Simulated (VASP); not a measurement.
# SnH2 (Fm-3m) in VASP: settings compared

Aim: see how the results for SnH2 move with the level of theory and the settings. Levels: PBE-based screened hybrid with 35 % exact exchange, PBEsol+D3(BJ), PBE-based screened hybrid with 30 % exact exchange. Tasks: single point.

Program: VASP 6.6.1. These are calculated values, not measurements. Logs are shortened: lines on timing, memory, paths and dates and some standing lists are left out, and cuts for length are marked.

## (1) The cell of the first run

It takes space group Fm-3m (No. 225, cubic). Conventional cell: a = 5.309 Å, b = 5.309 Å, c = 5.309 Å, α = 90.00°, β = 90.00°, γ = 90.00°. Sn (site symmetry m-3m) has 8 H at 2.30 Å within 3.0 Å. H (site symmetry -43m) has 4 Sn at 2.30 Å and 6 H at 2.65 Å within 3.0 Å.

## (2) Single point, PBE-based screened hybrid with 35 % exact exchange

Input file POSCAR:

```
SnH2
1.0
    0.0000000000      2.6545080103      2.6545080103
    2.6545080103      0.0000000000      2.6545080103
    2.6545080103      2.6545080103      0.0000000000
Sn H
1 2
Direct
    0.0000000000      0.0000000000      0.0000000000
    0.2500000000      0.2500000000      0.2500000000
    0.7500000000      0.7500000000      0.7500000000
```

Input file INCAR.step1:

```
SYSTEM = SnH2
  PREC = Accurate
  ENCUT = 400
  EDIFF = 1E-5
  ISMEAR = -1
  SIGMA = 0.02
  LREAL = .FALSE.
  LASPH = .TRUE.
  NELM = 120
  ALGO = Normal
  ISIF = 2
  LWAVE = .TRUE.
  LCHARG = .FALSE.
  GGA = PE
  NBANDS = 15
  GGA_COMPAT = .FALSE.
```

Input file INCAR.step2:

```
SYSTEM = SnH2
  PREC = Accurate
  ENCUT = 400
  EDIFF = 1E-6
  ISMEAR = -1
  SIGMA = 0.02
  LREAL = .FALSE.
  LASPH = .TRUE.
  NELM = 120
  ALGO = Normal
  ISIF = 2
  LWAVE = .FALSE.
  LCHARG = .FALSE.
  GGA = PE
  LHFCALC = .TRUE.
  AEXX = 0.35
  HFSCREEN = 0.5
  PRECFOCK = Normal
  ISTART = 1
  NBANDS = 15
  GGA_COMPAT = .FALSE.
```

Input file KPOINTS:

```
regular mesh
0
G
  4 4 4
  0 0 0
```

Potentials or basis: VASP PAW PBE potentials, release 64 (Sn_d, H).

The run is started by

```bash
$ cat potpaw_PBE.64/Sn_d/POTCAR potpaw_PBE.64/H/POTCAR > POTCAR
$ cp INCAR.step1 INCAR
$ mpirun -np 1 vasp_std > vasp.out
$ cp INCAR.step2 INCAR
$ mpirun -np 1 vasp_std > vasp.out
```

OUTCAR:

```text
SYSTEM = SnH2
   PREC = Accurate
   ENCUT = 400
   EDIFF = 1E-6
   ISMEAR = -1
   LREAL = .FALSE.
   LASPH = .TRUE.
   NELM = 120
   ISIF = 2
   GGA = PE
   LHFCALC = .TRUE.
   AEXX = 0.35
   HFSCREEN = 0.5
   PRECFOCK = Normal
   ISTART = 1

 ion  position               nearest neighbor table
   1  0.000  0.000  0.000-   3 2.30   3 2.30   3 2.30   2 2.30   3 2.30   2 2.30   2 2.30   2 2.30

   2  0.250  0.250  0.250-   1 2.30   1 2.30   1 2.30   1 2.30
   3  0.750  0.750  0.750-   1 2.30   1 2.30   1 2.30   1 2.30

  LATTYP: Found a face centered cubic cell.
 ALAT       =     5.3090160206

  Lattice vectors:

 A1 = (   0.0000000000,   2.6545080103,   2.6545080103)
 A2 = (   2.6545080103,   0.0000000000,   2.6545080103)
 A3 = (   2.6545080103,   2.6545080103,   0.0000000000)

Analysis of symmetry for initial positions (statically):
=====================================================================
 Subroutine PRICEL returns:
 Original cell was already a primitive cell.

 Routine SETGRP: Setting up the symmetry group for a
 face centered cubic supercell.

 Subroutine GETGRP returns: Found 48 space group operations
 (whereof 48 operations were pure point group operations)
 out of a pool of 48 trial point group operations.

The static configuration has the point symmetry O_h .

Analysis of symmetry for dynamics (positions and initial velocities):
=====================================================================
 Subroutine PRICEL returns:
 Original cell was already a primitive cell.

 Routine SETGRP: Setting up the symmetry group for a
 face centered cubic supercell.

 Subroutine GETGRP returns: Found 48 space group operations
 (whereof 48 operations were pure point group operations)
 out of a pool of 48 trial point group operations.

The dynamic configuration has the point symmetry O_h .

 Subroutine INISYM returns: Found 48 space group operations
 (whereof 48 operations are pure point group operations),
 and found     1 'primitive' translations

----------------------------------------------------------------------------------------

                                     Primitive cell

  volume of cell :      37.4095

  direct lattice vectors                    reciprocal lattice vectors
     0.000000000  2.654508010  2.654508010    -0.188358821  0.188358821  0.188358821
     2.654508010  0.000000000  2.654508010     0.188358821 -0.188358821  0.188358821
     2.654508010  2.654508010  0.000000000     0.188358821  0.188358821 -0.188358821

  length of vectors
     3.754041230  3.754041230  3.754041230     0.326247049  0.326247049  0.326247049

  position of ions in fractional coordinates (direct lattice)
     0.000000000  0.000000000  0.000000000
     0.250000000  0.250000000  0.250000000
     0.750000000  0.750000000  0.750000000

  ion indices of the primitive-cell ions
   primitive index   ion index
                 1           1
                 2           2
                 3           3

----------------------------------------------------------------------------------------

 KPOINTS: regular mesh

Automatic generation of k-mesh.
 Grid dimensions read from file:
 generate k-points for:    4    4    4

 Generating k-lattice:

  Cartesian coordinates                     Fractional coordinates (reciprocal lattice)
    -0.047089705  0.047089705  0.047089705     0.250000000  0.000000000  0.000000000
     0.047089705 -0.047089705  0.047089705     0.000000000  0.250000000  0.000000000
     0.047089705  0.047089705 -0.047089705     0.000000000  0.000000000  0.250000000

  Length of vectors
     0.081561762  0.081561762  0.081561762

  Shift w.r.t. Gamma in fractional coordinates (k-lattice)
     0.000000000  0.000000000  0.000000000

 Subroutine IBZKPT returns following result:
 ===========================================

 Found      8 irreducible k-points:

 Following reciprocal coordinates:
            Coordinates               Weight
  0.000000  0.000000  0.000000      1.000000
  0.250000  0.000000  0.000000      8.000000
  0.500000  0.000000  0.000000      4.000000
  0.250000  0.250000  0.000000      6.000000
  0.500000  0.250000  0.000000     24.000000
 -0.250000  0.250000  0.000000     12.000000
  0.500000  0.500000  0.000000      3.000000
 -0.250000  0.500000  0.250000      6.000000
   k-points           NKPTS =      8   k-points in BZ     NKDIM =     64   number of bands    NBANDS=     15
   number of dos      NEDOS =    301   number of ions     NIONS =      3
   total plane-waves  NPLWV =  13824
   dimension x,y,z NGX =    24 NGY =   24 NGZ =   24
   dimension x,y,z NGXF=    48 NGYF=   48 NGZF=   48
   ions per type =               1   2
   NGX,Y,Z   is equivalent  to a cutoff of  10.63, 10.63, 10.63 a.u.
   NGXF,Y,Z  is equivalent  to a cutoff of  21.26, 21.26, 21.26 a.u.
 SYSTEM =  SnH2
   PREC   = accura    normal or accurate (medium, high low for compatibility)
   ISTART =      1    job   : 0-new  1-cont  2-samecut
   ICHARG =      0    charge: 1-file 2-atom 10-const
   ISPIN  =      1    spin polarized calculation?
   LNONCOLLINEAR =      F non collinear calculations
   LSORBIT =      F    spin-orbit coupling
   LASPH  =      T    aspherical Exc in radial PAW
   ENCUT  =  400.0 eV  29.40 Ry    5.42 a.u.   6.12  6.12  6.12*2*pi/ulx,y,z
   NELM   =    120;   NELMIN=  2; NELMDL=  0     # of ELM steps
   EDIFF  = 0.1E-05   stopping-criterion for ELM
   LREAL  =      F    real-space projection
   EDIFFG = 0.1E-04   stopping-criterion for IOM
   NSW    =      0    number of steps for IOM
   IBRION =     -1    ionic relax: 0-MD 1-quasi-New 2-CG
   NFREE  =      0    steps in history (QN), initial steepest desc. (CG)
   ISIF   =      2    stress and relaxation
   ISYM   =      3    0-nonsym 1-usesym 2-fastsym
   POTIM  = 0.5000    time-step for ionic-motion
   TEBEG  =    0.0;   TEEND  =   0.0 temperature during run
   PSTRESS=    0.0 pullay stress
   NELECT =      16.0000    total number of electrons
   NUPDOWN=      -1.0000    fix difference up-down
   EMIN   =  10.00;   EMAX   =-10.00  energy-range for DOS
   EFERMI =   0.00;   METHOD = LEGACY
   ISMEAR =    -1;   SIGMA  =   0.02  broadening in eV -4-tet -1-fermi 0-gaus
   EFERMI_NEDOS =   21; number of points for ismear=-14 and -15
   IALGO  =     38    algorithm
   IMIX   =      1    mixing-type and parameters
     AMIX     =   0.40;   BMIX     =  1.00
     AMIX_MAG =   1.60;   BMIX_MAG =  1.00
  volume/ion in A,a.u.               =      12.47        84.15
  Fermi-wavevector in a.u.,A,eV,Ry     =   1.233448  2.330878 20.699816  1.521394
  Thomas-Fermi vector in A             =   2.368178
   LORBIT       =      0    0 simple, 1 ext, 2 COOP (PROOUT), +10 PAW based schemes
   GGA     = PE    functional components
   LHFCALC =     T    Hartree Fock is set to
   PRECFOCK=normal    Normal, Fast or Accurate (Low or Medium for compatibility)
   ENCUT4O =  -1.0   cutoff for four orbital integrals eV
   NKREDX  =     1    reduce k-point grid by
   NKREDY  =     1    reduce k-point grid by
   NKREDZ  =     1    reduce k-point grid by
   AEXX    =    0.3500 exact exchange contribution
   HFSCREEN=    0.5000 screening length (either q_TF or 0.3 A-1)
   HFSCREENC=   0.5000 screening length for correlation (either q_TF or 0.3 A-1)
   ENCUTFOCK=  -1.0 apply spherical cutoff to Coloumb kernel
   IVDW    =     0    specifies the selected vdW correction
   LEPSILON=     F    determine dielectric tensor
   LRPA    =     F    only Hartree local field effects (RPA)
 non-spin polarized calculation
  energy-cutoff  :      400.00
  volume of cell :       37.41
 maximum number of plane-waves:       700
  NGX = 20; NGY = 20; NGZ = 20

 number of electron      16.0000002 magnetization

 Free energy of the ion-electron system (eV)
  ---------------------------------------------------
  ext. energy  EPLUGINS =         0.00000000
  ---------------------------------------------------
  free energy    TOTEN  =       -10.23725654 eV

  energy without entropy =      -10.23545463  energy(sigma->0) =      -10.23635559

 E-fermi :   6.6233     XC(G=0):  -8.0375

 val. band max:        6.5426528500   @ k =   0.5000   0.5000   0.0000
 cond. band min:       6.6426173587   @ k =   0.5000   0.0000   0.0000
 fundamental gap:      0.0999645087
 Fermi energy:         6.6233380024

 k-point     1 :       0.0000    0.0000    0.0000
  band No.  band energies     occupation
      1     -18.3317      2.00000
      2     -18.3317      2.00000
      3     -18.3317      2.00000
      4     -18.2924      2.00000
      5     -18.2924      2.00000
      6      -6.7211      2.00000
      7       4.8086      2.00000
      8      11.0426      0.00000
      9      11.0426      0.00000
     10      11.0427      0.00000
     11      11.8116      0.00000
     12      14.3672      0.00000
     13      14.3672      0.00000
     14      14.3672      0.00000
     15      17.4309      0.00000

 k-point     2 :       0.2500    0.0000    0.0000
  band No.  band energies     occupation
      1     -18.3386      2.00000
      2     -18.3211      2.00000
      3     -18.3211      2.00000
      4     -18.2862      2.00000
      5     -18.2862      2.00000
      6      -5.6278      2.00000
      7       2.7983      2.00000
      8       7.0150      0.00000
      9       9.9501      0.00000
     10       9.9501      0.00000
     11      11.4263      0.00000
     12      15.0863      0.00000
     13      15.0863      0.00000
     14      17.1701      0.00000
     15      17.9045      0.00000
[... 77 lines left out ...]
      3     -18.2662      2.00000
      4     -18.2651      2.00000
      5     -18.2651      2.00000
      6      -1.5204      2.00000
      7      -0.4648      2.00000
      8       2.9337      2.00000
      9       6.5426      1.96522
     10       6.5427      1.96522
     11      10.1585      0.00000
     12      16.5417      0.00000
     13      23.4483      0.00000
     14      23.6905      0.00000
     15      23.6905      0.00000

 k-point     8 :      -0.2500    0.5000    0.2500
  band No.  band energies     occupation
      1     -18.3275      2.00000
      2     -18.3275      2.00000
      3     -18.3093      2.00000
      4     -18.2798      2.00000
      5     -18.2651      2.00000
      6      -0.2965      2.00000
      7      -0.0293      2.00000
      8      -0.0293      2.00000
      9       5.1027      2.00000
     10      11.6755      0.00000
     11      11.6755      0.00000
     12      14.6015      0.00000
     13      16.5926      0.00000
     14      22.0917      0.00000
     15      22.0917      0.00000

------------------------ aborting loop because EDIFF is reached ----------------------------------------

  FORCE on cell =-STRESS in cart. coord.  units (eV):
  Direction    XX          YY          ZZ          XY          YZ          ZX
  --------------------------------------------------------------------------------------
  -------------------------------------------------------------------------------------
  Total       -0.4239275     -0.4239275     -0.4239275      0.0000000      0.0000000      0.0000000
  in kB      -18.1559942    -18.1559942    -18.1559942      0.0000000      0.0000000      0.0000000
  external PRESSURE =     -18.1559942 kB  Pullay stress =       0.0000000 kB

 VOLUME and BASIS-vectors are now :
 -----------------------------------------------------------------------------
  energy-cutoff  :      400.00
  volume of cell :       37.41
      direct lattice vectors                 reciprocal lattice vectors
     0.000000000  2.654508010  2.654508010    -0.188358821  0.188358821  0.188358821
     2.654508010  0.000000000  2.654508010     0.188358821 -0.188358821  0.188358821
     2.654508010  2.654508010  0.000000000     0.188358821  0.188358821 -0.188358821

 POSITION                                       TOTAL-FORCE (eV/Angst)
 -----------------------------------------------------------------------------------
      0.00000      0.00000      0.00000        -0.000000     -0.000000     -0.000000
      1.32725      1.32725      1.32725         0.000000     -0.000000     -0.000000
      3.98176      3.98176      3.98176         0.000000      0.000000      0.000000
 -----------------------------------------------------------------------------------
    total drift:                               -0.000001     -0.000002     -0.000002

  FREE ENERGIE OF THE ION-ELECTRON SYSTEM (eV)
  ---------------------------------------------------
  free  energy   TOTEN  =       -10.2372565438 eV

  energy  without entropy=      -10.2354546318  energy(sigma->0) =      -10.23635559
```

Wall time 4.4 min (1 thread of Intel Xeon 8481C, shared host); peak memory 0.25 GiB.

What came out:

| Quantity | Value |
| --- | --- |
| Free energy | -10.2373 eV |
| Pressure | -1.8 GPa |
| Band gap on the k mesh | zero (bands 8 and 9 overlap by 5.94 eV) |

Levels at points of the mesh, in eV from the Fermi level:
| k point | band 6 | band 7 | band 8 | band 9 | band 10 | band 11 |
| --- | --- | --- | --- | --- | --- | --- |
| (0.00, 0.00, 0.00) | -13.34 | -1.81 | 4.42 | 4.42 | 4.42 | 5.19 |
| (0.50, 0.00, 0.00) | -9.71 | -7.94 | 0.02 | 2.70 | 2.70 | 3.64 |
| (0.50, 0.50, 0.00) | -8.14 | -7.09 | -3.69 | -0.08 | -0.08 | 3.54 |

Caveat: the k points lie up to 0.51 Å⁻¹ apart, too coarse for converged energies and pressures of a metal; the structure was generated, so it needn't be the stable form of SnH2; the PAW data sets were made with another functional, which shifts forces and pressure a little; spin-orbit coupling is left out, which moves the levels of the heavy elements.

## (3) Single point, PBEsol+D3(BJ)

Input file INCAR:

```
SYSTEM = SnH2
  ALGO = Normal
  EDIFF = 1E-6
  ENCUT = 500
  GGA = PS
  GGA_COMPAT = .FALSE.
  ISIF = 2
  ISMEAR = -1
  IVDW = 12
  LASPH = .TRUE.
  LCHARG = .FALSE.
  LREAL = .FALSE.
  LWAVE = .FALSE.
  NBANDS = 15
  NELM = 120
  PREC = Accurate
  SIGMA = 0.02
```

Input file KPOINTS:

```
k-points
0
G
  6 6 6
  0 0 0
```

POSCAR is that of step 2.

Potentials or basis: VASP PAW PBE potentials, release 64 (Sn_d, H).

The run is started by

```bash
$ cat potpaw_PBE.64/Sn_d/POTCAR potpaw_PBE.64/H/POTCAR > POTCAR
$ mpirun -np 1 vasp_std > vasp.out
```

Run time: 10 s. Hardware: 1 thread of Intel Xeon (Emerald Rapids), shared host; peak memory 0.17 GiB.

The run converged. Its results:

- Free energy: -9.9205 eV
- Pressure: 2.9 GPa
- Band gap on the k mesh: zero (bands 8 and 9 overlap by 5.27 eV)
- Dispersion energy per atom: -0.149 eV

Levels at points of the mesh, in eV from the Fermi level:
| k point | band 4 | band 5 | band 6 | band 7 | band 8 | band 9 | band 10 | band 11 | band 12 | band 13 |
| --- | --- | --- | --- | --- | --- | --- | --- | --- | --- | --- |
| (0.00, 0.00, 0.00) | -21.56 | -21.56 | -11.54 | -0.75 | 4.61 | 4.61 | 4.61 | 5.40 | 8.05 | 8.05 |
| (0.50, 0.00, 0.00) | -21.53 | -21.53 | -8.29 | -6.56 | 0.75 | 3.04 | 3.04 | 4.03 | 7.71 | 7.71 |
| (0.50, 0.50, 0.00) | -21.52 | -21.52 | -6.68 | -6.10 | -2.44 | 0.45 | 0.45 | 3.86 | 9.87 | 16.67 |

Caveat: the structure was generated, so it needn't be the stable form of SnH2; the PAW data sets were made with another functional, which shifts forces and pressure a little; spin-orbit coupling is left out, which moves the levels of the heavy elements.

(Continued in part 2 of 2.)

The gap in the log of VASP goes by the Fermi energy; the results here count the filled bands.